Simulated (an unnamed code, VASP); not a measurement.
# Pt in VASP and in the unnamed code

INCAR

```
PREC = Accurate
ENCUT = 520
EDIFF = 1E-6
ISMEAR = 0
SIGMA = 0.15
LREAL = False
LASPH = True
NELM = 60
ALGO = Fast
ISIF = 2
LWAVE = False
LCHARG = False
GGA = CA
NBANDS = 11
```

The input KPOINTS:

```
regular mesh
0
Gamma
  22 22 22
```

File POSCAR:

```
Pt
1.0
    0.0000000000      2.1842381620      1.4846266787
    2.1842381620      0.0000000000      1.4846266787
    2.1842381620      2.1842381620      0.0000000000
Pt
1
Direct
    0.0000000000      0.0000000000      0.0000000000
```

Input for the unnamed code:

```yaml
crystal:
  lattice:
    - [0.0, 2.184238162, 1.4846266787]
    - [2.184238162, 0.0, 1.4846266787]
    - [2.184238162, 2.184238162, 0.0]
  atoms:
    - { symbol: Pt, position: [0.0, 0.0, 0.0] }
basis:
  ecutwfc: 420
kpoints:
  mp_grid: { grid: [22, 22, 22] }
hamiltonian:
  xc: lda
  pseudopotentials: { kind: paw, paw: { folder: soft_1 } }
scf:
  occupations: { method: gaussian, width: 0.15 }
output:
  forces: true
  stress: true
  eigenvalues: true
```

Alike in both runs: task single point; functional LDA; k mesh 22 × 22 × 22; occupations gaussian, width 0.15 eV; no spin polarisation.

```csv
,VASP,unnamed code
version,VASP 6.6.1,unnamed code
potentials or method,"VASP PAW LDA potentials, release 64 (Pt), cutoff 520 eV","scalar-relativistic, plane waves, PAW"
valence electrons in the cell,10,18
```

```csv
,VASP,unnamed code,unnamed code less VASP
gap on the k mesh at the Fermi level (eV),none,none,-
pressure (GPa),18.5,17.5,-0.99
"traceless stress, the component that is largest in VASP (GPa)",-3.54,-3.60,-0.062
```

LDA's correlation is that of Perdew and Zunger in VASP and of Perdew and Wang (1992) in the unnamed code. A gap of «none» marks a metal or a gap that the smearing closes. VASP's potentials hold 10 valence electrons a cell and the unnamed code's 18, so a difference there can come from the potentials and not from the codes.

Neither program's run includes spin-orbit coupling.

Run times:

|  | VASP | unnamed code |
| --- | --- | --- |
| wall time | not given | 4.7 s |
| run on | 1 core | 1 thread |
| processor | Intel Xeon 6975P-C | Intel Xeon 6975P-C (Granite Rapids) |
| launch command | `mpirun -np 1 vasp_std > vasp.out` | `dft run input.yaml --threads 1 --pin off --max-ram 2048MiB --backend cpu --events-out ev --progress --plain --runs-dir out` |

Each time is that of a single run on a shared host, so it is rough. A run may also have computed things that aren't shown. The unnamed code was a development build. These times show the scale of the cost.
